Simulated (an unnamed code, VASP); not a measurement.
Sb: VASP beside the unnamed code

```
Sb
1.0
     5.60892    3.23831    1.94387
    -5.60892    3.23831    1.94387
     0.00000   -6.47662    1.94387
Sb
6
Direct
  0.43921 0.26570 0.98843
  0.98843 0.43921 0.26570
  0.26570 0.98843 0.43921
  0.56079 0.73430 0.01157
  0.01157 0.56079 0.73430
  0.73430 0.01157 0.56079
```

Alike in both runs: functional PBE; k mesh 6 × 6 × 6; occupations gaussian, width 0.02 eV; no spin polarisation.

The unnamed code relaxed the structure, and its values are those at the end. VASP's run is a single point on that final structure, the one shown.

```csv
,VASP,unnamed code
version,VASP 6.6.1,unnamed code
potentials or method,"VASP PAW PBE potentials, release 64 (Sb)","scalar-relativistic, plane waves, PAW"
plane-wave cutoff (eV),520,420
valence electrons in the cell,30,90
```

|  | VASP | unnamed code | unnamed code less VASP |
| --- | --- | --- | --- |
| gap on the k mesh at the Fermi level (eV) | 0.36 | 0.38 | +0.013 |
| least direct gap on the mesh (eV) | 0.36 | 0.38 | +0.013 |
| pressure (GPa) | 0.1 | 0.0 | -0.09 |
| rms of the force components (eV/Å) | 0.027 | 0.000 | -0.0265 |

With one functional, cell and mesh, what is left measures potentials, basis and numerics. VASP's potentials hold 30 valence electrons a cell and the unnamed code's 90, so a difference there can come from the potentials and not from the codes.

Neither program's run includes spin-orbit coupling.

Time and hardware:

|  | VASP | unnamed code |
| --- | --- | --- |
| wall time | not given | 6.1 min |
| run on | 1 core | 1 thread |
| processor | Intel Xeon Platinum 8488C (Sapphire Rapids) | Intel Xeon at 2.5 GHz (Skylake/Cascade Lake) |
| launch command | `mpirun -np 1 vasp_std > vasp.out` | `dft run input.yaml --threads 1 --pin off --max-ram 2560MiB --backend cpu --events-out ev --progress --plain --runs-dir out` |

Each run was timed once on a shared host, so it is rough. The unnamed code's time covers its whole relaxation, of 7 steps. The unnamed code was a development build.
